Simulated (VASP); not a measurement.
# Si3N4: single point with r2SCAN

The system is Si3N4.

```
Si N
1.0
     0.00000    3.86462    3.86462
     3.86462    0.00000    3.86462
     3.86462    3.86462    0.00000
Si N
6 8
Cartesian
  2.8985 2.8985 0.9662
  2.8985 0.9662 2.8985
  0.9662 2.8985 2.8985
  0.9662 0.9662 0.9662
  5.7969 5.7969 5.7969
  3.8646 3.8646 3.8646
  2.8411 2.8411 2.8411
  6.8205 4.7734 4.7734
  4.7734 4.7734 6.8205
  4.7734 6.8205 4.7734
  4.8882 4.8882 2.8411
  4.8882 2.8411 4.8882
  6.8205 6.8205 6.8205
  2.8411 4.8882 4.8882
```

```json
{
  "Program": "VASP 6.6.1",
  "Task": "single point",
  "Functional": "r2SCAN",
  "Potentials or basis": "VASP PAW PBE potentials, release 64 (Si, N)",
  "Cutoff": "520 eV",
  "k mesh": "4 × 4 × 4",
  "Occupations": "gaussian, width 0.1 eV",
  "Spin": "no spin polarisation",
  "Dipole correction": "no",
  "Further INCAR settings": "ALGO = Normal; EDIFF = 1e-07; NBANDS = 45"
}
```

```yaml
Pressure: 0.3 GPa
Largest_force: 0.022 eV/Å
Band_gap_on_the_k_mesh: 4.05 eV
```

Forces in eV/Å, atoms in the order of the input:
```
Si   0.000  0.000  0.000
Si   0.000  0.000  0.000
Si   0.000  0.000  0.000
Si   0.000  0.000  0.000
Si   0.000  0.000  0.000
Si   0.000  0.000  0.000
N    0.013  0.013  0.013
N   -0.013  0.013  0.013
N    0.013  0.013 -0.013
N    0.013 -0.013  0.013
N   -0.013 -0.013  0.013
N   -0.013  0.013 -0.013
N   -0.013 -0.013 -0.013
N    0.013 -0.013 -0.013
```

Levels at points of the mesh, in eV from the valence-band top:
```
           k point  band 28  band 29  band 30  band 31  band 32  band 33  band 34  band 35  band 36  band 37
(0.00, 0.00, 0.00)    -0.18    -0.18     0.00     0.00     0.00     4.05     4.05     4.05     5.78     7.03
(0.50, 0.00, 0.00)    -0.87    -0.47    -0.47    -0.36    -0.36     5.70     6.51     6.51     7.19     7.69
(0.50, 0.50, 0.00)    -1.73    -1.14    -1.14    -0.46    -0.46     7.46     7.46     7.76     7.76     8.75
```

Run time: 98 s on 1 thread of Intel(R) Xeon(R) 6975P-C (Granite Rapids) (shared host), peak memory 0.28 GiB.

Caveat: the PAW data sets were made with another functional, which shifts forces and pressure a little.
